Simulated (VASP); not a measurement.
# NbP (I4_1md) in VASP: settings compared, part 2 of 2

VASP 6.6.1. Earlier steps stand in the parts before.

## Step 4: Single point, LDA+U

INCAR reads:

```
ALGO = Normal
EDIFF = 1E-7
ENCUT = 520
ISIF = 2
ISMEAR = -1
LASPH = T
LCHARG = T
LDAU = T
LDAUJ = 0 0
LDAUL = 2 -1
LDAUPRINT = 1
LDAUTYPE = 2
LDAUU = 2 0
LELF = T
LMAXMIX = 4
LREAL = F
LVHAR = T
LWAVE = F
NBANDS = 26
NELM = 150
PREC = Accurate
SIGMA = 0.05
```

KPOINTS reads:

```
k-points
0
Gamma
  11 11 11
```

POSCAR reads:

```
NbP
1.0
   -1.6749232544      1.6749232544      5.7401081759
    1.6749232544     -1.6749232544      5.7401081759
    1.6749232544      1.6749232544     -5.7401081759
Nb P
2 2
Direct
    0.2498808000      0.7498808000      0.5000000000
    0.4998808000      0.4998808000      0.0000000000
    0.8327477700      0.3327477700      0.5000000000
    0.0827477700      0.0827477700      0.0000000000
```

The run is started by

```
cat potpaw_LDA.64/Nb_sv/POTCAR potpaw_LDA.64/P/POTCAR > POTCAR
mpirun -np 1 vasp_std > vasp.out
```

Run time: 5.3 min. Hardware: 1 thread of Intel Xeon Platinum 8488C (Sapphire Rapids), shared host; peak memory 0.37 GiB.

Results (log left out):

```yaml
Free_energy: -35.2612 eV
Pressure: -6.6 GPa
Largest_force: 0.010 eV/Å
Band_gap_on_the_k_mesh: zero (filled and empty bands touch)
```

Forces on the atoms (eV/Å):
```
Nb   0.000  0.000  0.010
Nb   0.000  0.000  0.010
P    0.000  0.000 -0.010
P    0.000  0.000 -0.010
```

Levels at points of the mesh, in eV from the Fermi level:
```tsv
k point	band 16	band 17	band 18	band 19	band 20	band 21
(0.00, 0.00, 0.00)	-1.73	-1.40	-1.40	0.86	1.64	2.61
```

Eigenvalues of the final occupation matrices:
```tsv
site	spin	trace	eigenvalues
site 1 d	1	1.17	0.22 0.23 0.24 0.24 0.24
site 1 d	2	1.17	0.22 0.23 0.24 0.24 0.24
site 2 d	1	1.17	0.22 0.23 0.24 0.24 0.24
site 2 d	2	1.17	0.22 0.23 0.24 0.24 0.24
```

Caveat: the cell stands under tension; U without spin polarisation on a metal has little footing; the U is typed as a test and isn't derived for this compound.

## Step 5: Relaxation of cell and atoms, PBE+D4

INCAR reads:

```
SYSTEM = NbP
ALGO = Normal ; EDIFF = 1E-6
EDIFFG = -0.01 ; ENCUT = 600
GGA = PE ; IBRION = 2
ISIF = 3 ; ISMEAR = -1
IVDW = 13 ; LASPH = .True.
LCHARG = .False. ; LREAL = .False.
LWAVE = .False. ; NELM = 100
NSW = 60 ; PREC = Accurate
SIGMA = 0.05
```

KPOINTS reads:

```
k-points
0
Gamma
  11 11 11
  0 0 0
```

POSCAR is that of step 4.

Potentials or basis: VASP PAW PBE potentials, release 64 (Nb_sv, P).

The run is started by

```
cat potpaw_PBE.64/Nb_sv/POTCAR potpaw_PBE.64/P/POTCAR > POTCAR
mpirun -np 1 vasp_std > vasp.out
```

It took 33 min on 1 thread of AMD EPYC 9R14 (Zen 4), shared host; peak memory 0.46 GiB.

Results (log left out):

```yaml
Free_energy: -37.0256 eV
Relaxed_volume: 15.64 Å³/atom
Relaxed_cell: a = 6.127 Å, b = 6.127 Å, c = 6.127 Å, α = 148.51°, β = 148.51°, γ = 45.13°
Space_group_after_relaxing_to_0.1_Å: I4_1md (No. 109)
Energy_gained_by_relaxing: 8.1 meV/atom
Ionic_steps: 8
Pressure_after_relaxing: 0.0 GPa
Largest_force_after_relaxing: 0.006 eV/Å
Band_gap_on_the_k_mesh: 0.05 eV (least direct gap 0.06 eV)
Dispersion_energy_per_atom: -0.431 eV
```

Forces in eV/Å, atoms in the order of the input:
```
Nb   0.000  0.000 -0.006
Nb   0.000  0.000 -0.006
P    0.000  0.000  0.006
P    0.000  0.000  0.006
```

The path:
| step | energy change (eV) | largest force (eV/Å) | pressure (GPa) | volume (Å³) |
| --- | --- | --- | --- | --- |
| 1 | 0.0000 | 0.0142 | -5.39 | 64.41 |
| 2 | 0.0724 | 0.0399 | 11.30 | 59.49 |
| 3 | -0.0315 | 0.0223 | -0.08 | 62.61 |
| 4 | -0.0315 | 0.0225 | 0.05 | 62.58 |
| 5 | -0.0324 | 0.0301 | 0.04 | 62.55 |
| 6 | -0.0325 | 0.0332 | 0.04 | 62.54 |
| 7 | -0.0325 | 0.0334 | 0.04 | 62.54 |
| 8 | -0.0326 | 0.0058 | -0.04 | 62.57 |

Final structure:
```yaml
crystal:
  lattice:
    - [-1.66265, 1.66265, 5.65816]
    - [1.66265, -1.66265, 5.65816]
    - [1.66265, 1.66265, -5.65816]
  atoms:
    - { symbol: Nb, position: [0.25017, 0.75017, 0.50000] }
    - { symbol: Nb, position: [0.50017, 0.50017, 0.00000] }
    - { symbol: P, position: [0.83246, 0.33246, 0.50000] }
    - { symbol: P, position: [0.08246, 0.08246, 0.00000] }
```

Levels at points of the mesh, in eV from the valence-band top:
```csv
k point,band 14,band 15,band 16,band 17,band 18,band 19,band 20,band 21,band 22
"(0.00, 0.00, 0.00)",-2.26,-2.17,-1.71,-1.35,-1.35,0.84,1.67,2.80,3.25
```

Caveat: an odd mesh through Γ misses points on the zone boundary, where band edges can lie.

## Step 6: Summary

```tsv
task	level	potentials or basis	U	cell	cutoff (eV)	smearing	gap on the mesh (eV)	pressure (GPa)	relaxed volume (Å³/atom)	largest force (eV/Å)
relaxation of cell and atoms	RPBE+D3(BJ)	VASP PAW PBE potentials, release 64 (Nb_sv, P)	-	relaxed from a = 6.210 Å, angles 148.7, 148.7, 44.8°, 4 atoms	600	fermi-dirac 0.1 eV	none	0.1	13.38	0.01
single point	LDA+U	VASP PAW LDA potentials, release 64 (Nb_sv, P)	Nb d U = 1.0 eV	a = 6.210 Å, angles 148.7, 148.7, 44.8°, 4 atoms	520	fermi-dirac 0.05 eV	none	-8.1	-	0.01
single point	LDA+U	VASP PAW LDA potentials, release 64 (Nb_sv, P)	Nb d U = 2.0 eV	a = 6.210 Å, angles 148.7, 148.7, 44.8°, 4 atoms	520	fermi-dirac 0.05 eV	none	-6.6	-	0.01
relaxation of cell and atoms	PBE+D4	VASP PAW PBE potentials, release 64 (Nb_sv, P)	-	relaxed from a = 6.210 Å, angles 148.7, 148.7, 44.8°, 4 atoms	600	fermi-dirac 0.05 eV	0.05	0.0	15.64	0.01
```

Alike in all rows: no spin polarisation; k mesh 11 × 11 × 11.

Caveats: the cell stands under tension (at least some runs); U without spin polarisation on a metal has little footing (at least some runs); the U is typed as a test and isn't derived for this compound (at least some runs); the volume moved by over 15 % at a fixed basis, so the end points are rough (at least some runs); the PAW data sets were made with another functional, which shifts forces and pressure a little (at least some runs); an odd mesh through Γ misses points on the zone boundary, where band edges can lie (at least some runs).

Absolute energies hang on the potentials; compare differences alone.
